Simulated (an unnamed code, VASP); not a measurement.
**B3Sb2N: VASP beside the unnamed code**

```
N B Sb
1.0
    -1.69833    1.69833    7.16952
     1.69833   -1.69833    7.16952
     1.69833    1.69833   -7.16952
N B Sb
1 3 2
Cartesian
  0.0000 0.0000 0.0000
  0.0000 1.6983 0.8302
  1.6983 0.0000 3.5848
  0.0000 1.6983 6.3393
  0.0000 0.0000 9.3855
  0.0000 0.0000 4.9535
```

Alike in both runs: task single point; functional r2SCAN; k mesh 10 × 10 × 10; occupations fermi-dirac, width 0.02 eV; no spin polarisation.

```csv
,VASP,unnamed code
version,VASP 6.6.1,unnamed code
potentials or method,"VASP PAW PBE potentials, release 64 (N, B, Sb)","plane waves, PAW"
plane-wave cutoff (eV),660,500
valence electrons in the cell,24,44
```

VASP gave:

| Item | Value |
| --- | --- |
| pressure (GPa) | 0.7 |
| rms of the force components (eV/Å) | 0.029 |

**Question.** Estimate the unnamed code's values.

**Answer.** Pressure (GPa): 0.0; rms of the force components (eV/Å): 0.000.

VASP's potentials were made for PBE, not for r2SCAN. VASP's potentials hold 24 valence electrons a cell and the unnamed code's 44, so a difference there can come from the potentials and not from the codes.

Neither program's run includes spin-orbit coupling.

Time and hardware:

- unnamed code: 19 s of wall time on 4 threads of an Arm Neoverse V1, started by `dft run input.yaml --threads 4 --pin off --max-ram 6451MiB --backend cpu --events-out ev --progress --plain --runs-dir out`.

Each time is that of a single run on a host shared with other jobs, which can slow it. A time includes anything else that the run computed. The unnamed code was a development build.
